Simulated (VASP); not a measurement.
# TmAuN2 (P-6m2) in VASP: single point with PBE

Aim: the single point of TmAuN2 with PBE.

All numbers are computed with VASP 6.6.1; they aren't measurements. Logs are shortened: lines on timing, memory, paths and dates and some standing lists are left out, and cuts for length are marked.

**1. The cell of the first run**

Symmetry: P-6m2, No. 187, hexagonal system. The conventional cell has a = 4.019 Å, b = 4.019 Å, c = 4.508 Å, α = 90.00°, β = 90.00°, γ = 120.00°. Within 3.0 Å of Tm (site symmetry -6m2) lie 2 N at 2.25 Å and 3 Au at 2.32 Å. Within 3.0 Å of Au (site symmetry -6m2) lie 2 N at 2.25 Å and 3 Tm at 2.32 Å. Within 3.0 Å of N (site symmetry -6m2) lie 2 Au at 2.25 Å and 3 N at 2.32 Å. N (site symmetry -6m2) has 2 Tm at 2.25 Å and 3 N at 2.32 Å within 3.0 Å.

The cell was built from a structure type or drawn by symmetry, and may not be a known phase.

**2. Single point, PBE**

Contents of INCAR:

```
SYSTEM = TmAuN2
PREC = Accurate ; ENCUT = 520
EDIFF = 1E-6 ; ISMEAR = 0
SIGMA = 0.1 ; LREAL = .FALSE.
LASPH = .TRUE. ; NELM = 100
ALGO = Normal ; ISIF = 2
LWAVE = .FALSE. ; LCHARG = .TRUE.
GGA = PE ; LELF = .TRUE.
LVHAR = .TRUE. ; NBANDS = 30
```

Contents of KPOINTS:

```
Automatic mesh
0
G
  6 6 4
  0 0 0
```

Contents of POSCAR:

```
TmAuN2
1.0
    4.0190420400      0.0000000000      0.0000000000
   -2.0095210200      3.4805925100      0.0000000000
    0.0000000000      0.0000000000      4.5078186800
Tm Au N
1 1 2
Direct
    0.6666666700      0.3333333300      0.5000000000
    0.3333333300      0.6666666700      0.5000000000
    0.3333333300      0.6666666700      0.0000000000
    0.6666666700      0.3333333300      0.0000000000
```

Potentials or basis: VASP PAW PBE potentials, release 64 (Tm, Au, N).

On the command line:

```sh
cat potpaw_PBE.64/Tm/POTCAR potpaw_PBE.64/Au/POTCAR potpaw_PBE.64/N/POTCAR > POTCAR
mpirun -np 1 vasp_std > vasp.out
```

OUTCAR:

```text
SYSTEM = TmAuN2
   PREC = Accurate
   ENCUT = 520
   EDIFF = 1E-6
   ISMEAR = 0
   LREAL = .FALSE.
   LASPH = .TRUE.
   NELM = 100
   ISIF = 2
   GGA = PE

 ion  position               nearest neighbor table
   1  0.667  0.333  0.500-   4 2.25   4 2.25   2 2.32   2 2.32   2 2.32
   2  0.333  0.667  0.500-   3 2.25   3 2.25   1 2.32   1 2.32   1 2.32
   3  0.333  0.667  0.000-   2 2.25   2 2.25
   4  0.667  0.333  0.000-   1 2.25   1 2.25

  LATTYP: Found a hexagonal cell.
 ALAT       =     4.0190420400
 C/A-ratio  =     1.1216152096

  Lattice vectors:

 A1 = (   4.0190420400,   0.0000000000,   0.0000000000)
 A2 = (  -2.0095210200,   3.4805925100,   0.0000000000)
 A3 = (   0.0000000000,   0.0000000000,   4.5078186800)

Analysis of symmetry for initial positions (statically):
=====================================================================
 Subroutine PRICEL returns:
 Original cell was already a primitive cell.

 Routine SETGRP: Setting up the symmetry group for a
 hexagonal supercell.

 Subroutine GETGRP returns: Found 12 space group operations
 (whereof 12 operations were pure point group operations)
 out of a pool of 24 trial point group operations.

The static configuration has the point symmetry D_3h.

Analysis of symmetry for dynamics (positions and initial velocities):
=====================================================================
 Subroutine PRICEL returns:
 Original cell was already a primitive cell.

 Routine SETGRP: Setting up the symmetry group for a
 hexagonal supercell.

 Subroutine GETGRP returns: Found 12 space group operations
 (whereof 12 operations were pure point group operations)
 out of a pool of 24 trial point group operations.

The dynamic configuration has the point symmetry D_3h.

 Subroutine INISYM returns: Found 12 space group operations
 (whereof 12 operations are pure point group operations),
 and found     1 'primitive' translations

----------------------------------------------------------------------------------------

                                     Primitive cell

  volume of cell :      63.0583

  direct lattice vectors                    reciprocal lattice vectors
     4.019042040  0.000000000  0.000000000     0.248815511  0.143653702  0.000000000
    -2.009521020  3.480592510  0.000000000     0.000000000  0.287307404  0.000000000
     0.000000000  0.000000000  4.507818680     0.000000000  0.000000000  0.221836784

  length of vectors
     4.019042040  4.019042044  4.507818680     0.287307405  0.287307404  0.221836784

[... 74 lines left out ...]
   ISPIN  =      1    spin polarized calculation?
   LNONCOLLINEAR =      F non collinear calculations
   LSORBIT =      F    spin-orbit coupling
   LASPH  =      T    aspherical Exc in radial PAW
   ENCUT  =  520.0 eV  38.22 Ry    6.18 a.u.   7.47  7.47  8.38*2*pi/ulx,y,z
   NELM   =    100;   NELMIN=  2; NELMDL= -5     # of ELM steps
   EDIFF  = 0.1E-05   stopping-criterion for ELM
   LREAL  =      F    real-space projection
[... 7 lines left out ...]
   TEBEG  =    0.0;   TEEND  =   0.0 temperature during run
   PSTRESS=    0.0 pullay stress
   NELECT =      44.0000    total number of electrons
   NUPDOWN=      -1.0000    fix difference up-down
   EMIN   =  10.00;   EMAX   =-10.00  energy-range for DOS
   EFERMI =   0.00;   METHOD = LEGACY
   ISMEAR =     0;   SIGMA  =   0.10  broadening in eV -4-tet -1-fermi 0-gaus
   EFERMI_NEDOS =   21; number of points for ismear=-14 and -15
   IALGO  =     38    algorithm
   IMIX   =      4    mixing-type and parameters
     AMIX     =   0.40;   BMIX     =  1.00
     AMIX_MAG =   1.60;   BMIX_MAG =  1.00
  volume/ion in A,a.u.               =      15.76       106.38
  Fermi-wavevector in a.u.,A,eV,Ry     =   1.452039  2.743956 28.686765  2.108418
  Thomas-Fermi vector in A             =   2.569467
   LORBIT       =      0    0 simple, 1 ext, 2 COOP (PROOUT), +10 PAW based schemes
   GGA     = PE    functional components
   LHFCALC =     F    Hartree Fock is set to
   AEXX    =    0.0000 exact exchange contribution
   IVDW    =     0    specifies the selected vdW correction
   LEPSILON=     F    determine dielectric tensor
   LRPA    =     F    only Hartree local field effects (RPA)
 non-spin polarized calculation
 Gauss-broadening in eV      SIGMA  =   0.10
  energy-cutoff  :      520.00
  volume of cell :       63.06
 maximum number of plane-waves:      1715
 NGX is ok and might be reduce to    30
   NGX = 15   NGY = 15   NGZ = 17

 number of electron      44.0000008 magnetization

 Free energy of the ion-electron system (eV)
  ---------------------------------------------------
  ext. energy  EPLUGINS =         0.00000000
  ---------------------------------------------------
  free energy    TOTEN  =       -14.98221727 eV

  energy without entropy =      -14.93132518  energy(sigma->0) =      -14.95677123

 E-fermi :   4.3324     XC(G=0): -10.9431

 val. band max:        4.3243233849   @ k =   0.3333   0.1667   0.5000
 cond. band min:       4.3511979892   @ k =   0.3333   0.3333   0.5000
 fundamental gap:      0.0268746043
 Fermi energy:         4.3323740080

 k-point     1 :       0.0000    0.0000    0.0000
  band No.  band energies     occupation
      1     -45.2675      2.00000
      2     -19.1995      2.00000
      3     -19.1995      2.00000
      4     -18.4805      2.00000
      5     -10.9849      2.00000
      6      -7.2817      2.00000
[... 682 lines left out ...]
     29      10.5704      0.00000
     30      10.8524      0.00000

------------------------ aborting loop because EDIFF is reached ----------------------------------------

  FORCE on cell =-STRESS in cart. coord.  units (eV):
  Direction    XX          YY          ZZ          XY          YZ          ZX
  --------------------------------------------------------------------------------------
  -------------------------------------------------------------------------------------
  Total       20.6237284     20.6237285     -4.3516418      0.0000000      0.0000000     -0.0000000
  in kB      524.0051977    524.0051991   -110.5659884      0.0000000      0.0000000     -0.0000000
  external PRESSURE =     312.4814695 kB  Pullay stress =       0.0000000 kB

 VOLUME and BASIS-vectors are now :
 -----------------------------------------------------------------------------
  energy-cutoff  :      520.00
  volume of cell :       63.06
      direct lattice vectors                 reciprocal lattice vectors
     4.019042040  0.000000000  0.000000000     0.248815511  0.143653702  0.000000000
    -2.009521020  3.480592510  0.000000000     0.000000000  0.287307404  0.000000000
     0.000000000  0.000000000  4.507818680     0.000000000  0.000000000  0.221836784

 POSITION                                       TOTAL-FORCE (eV/Angst)
 -----------------------------------------------------------------------------------
      2.00952      1.16020      2.25391         0.000000     -0.000000      0.000000
     -0.00000      2.32040      2.25391        -0.000000      0.000000      0.000000
     -0.00000      2.32040      0.00000         0.000000      0.000000      0.000000
      2.00952      1.16020      0.00000        -0.000000      0.000000      0.000000
 -----------------------------------------------------------------------------------
    total drift:                               -0.000067      0.000039      0.000000

  FREE ENERGIE OF THE ION-ELECTRON SYSTEM (eV)
  ---------------------------------------------------
  free  energy   TOTEN  =       -14.9822172694 eV

  energy  without entropy=      -14.9313251815  energy(sigma->0) =      -14.95677123
```

stdout:

```text
POSCAR found type information on POSCAR TmAuN
 POSCAR found :  3 types and       4 ions
 scaLAPACK will be used
 LDA part: xc-table for (Slater+PW92), standard interpolation
 POSCAR, INCAR and KPOINTS ok, starting setup
 FFT: planning ... GRIDC
 FFT: planning ... GRID_SOFT
 FFT: planning ... GRID
 WAVECAR not read
 entering main loop
```

Wall time 3.3 min (1 thread of Intel Xeon Platinum 8259CL at 2.50GHz (Skylake/Cascade Lake), shared host); peak memory 0.21 GiB.

What came out:

| Item | Value |
| --- | --- |
| Free energy | -14.9822 eV |
| Pressure | 31.2 GPa |
| Band gap on the k mesh | zero (bands 22 and 23 overlap by 0.04 eV) |

Caveat: the cell stands under pressure; spin-orbit coupling is left out, which moves the levels of the heavy elements; the run has no spin polarisation; semilocal functionals describe open f shells poorly, which spoils levels, moments and volumes. With open d or f shells a metallic result of PBE can be an artefact of self-interaction; +U or a hybrid may open a gap.
